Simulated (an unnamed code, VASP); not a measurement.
## InAs: VASP beside the unnamed code

INCAR

```
  ALGO = Normal
  DIPOL = 0.5 0.5 0.500
  EDIFF = 1E-6
  ENCUT = 400
  GGA = PE
  GGA_COMPAT = False
  IDIPOL = 3
  ISIF = 2
  ISMEAR = 0
  IVDW = 12
  LASPH = True
  LCHARG = True
  LDIPOL = True
  LELF = True
  LREAL = False
  LVACPOTAV = True
  LVHAR = True
  LWAVE = False
  NBANDS = 16
  NELM = 120
  NELMDL = -8
  PREC = Accurate
  SIGMA = 0.01
```

Contents of KPOINTS:

```
k-points
0
Gamma
  9 9 1
```

Contents of POSCAR:

```
InAs
1.0
    4.3970000000      0.0000000000      0.0000000000
   -2.1985000000      3.8079137004      0.0000000000
    0.0000000000      0.0000000000     28.0000000000
In As
1 1
Direct
    0.3333333333      0.6666666667      0.5153750000
    0.6666666667      0.3333333333      0.4846250000
```

Input for the unnamed code:

```yaml
crystal:
  lattice:
    - [4.397, 0.0, 0.0]
    - [-2.1985, 3.8079137004, 0.0]
    - [0.0, 0.0, 28.0]
  atoms:
    - { symbol: In, position: [0.3333333333, 0.6666666667, 0.515375] }
    - { symbol: As, position: [0.6666666667, 0.3333333333, 0.484625] }
  periodic: [true, true, false]
basis:
  ecutwfc: 420
kpoints:
  mp_grid: { grid: [9, 9, 1] }
hamiltonian:
  xc: pbe
  pseudopotentials: { kind: paw, paw: { folder: soft_1 } }
  dispersion: d3bj
scf:
  occupations: { method: gaussian, width: 0.01 }
output:
  forces: true
  stress: true
  eigenvalues: true
```

Alike in both runs: task single point; functional PBE; dispersion D3(BJ); k mesh 9 × 9 × 1; occupations gaussian, width 0.01 eV; no spin polarisation.

|  | VASP | unnamed code |
| --- | --- | --- |
| version | VASP 6.6.1 | unnamed code |
| potentials or method | VASP PAW PBE potentials, release 64 (In_d, As), cutoff 400 eV | scalar-relativistic, plane waves, PAW |
| valence electrons in the cell | 18 | 28 |

```tsv
	VASP	unnamed code	unnamed code less VASP
gap on the k mesh at the Fermi level (eV)	0.86	0.87	+0.006
least direct gap on the mesh (eV)	0.86	0.87	+0.006
rms of the force components (eV/Å)	0.376	0.377	+0.0019
```

Atom by atom the forces differ by 0.002 eV/Å (rms over components). VASP's potentials hold 18 valence electrons a cell and the unnamed code's 28, so a difference there can come from the potentials and not from the codes.

How long it took:

- unnamed code: 11 s of wall time on 1 thread of an Intel Xeon Platinum 8488C (Sapphire Rapids), started by `dft run input.yaml --threads 1 --pin off --max-ram 3072MiB --backend cpu --events-out ev --progress --plain --runs-dir out`.

Each time is that of a single run on a host shared with other jobs, which can slow it. A time includes anything else that the run computed. The unnamed code was a development build.
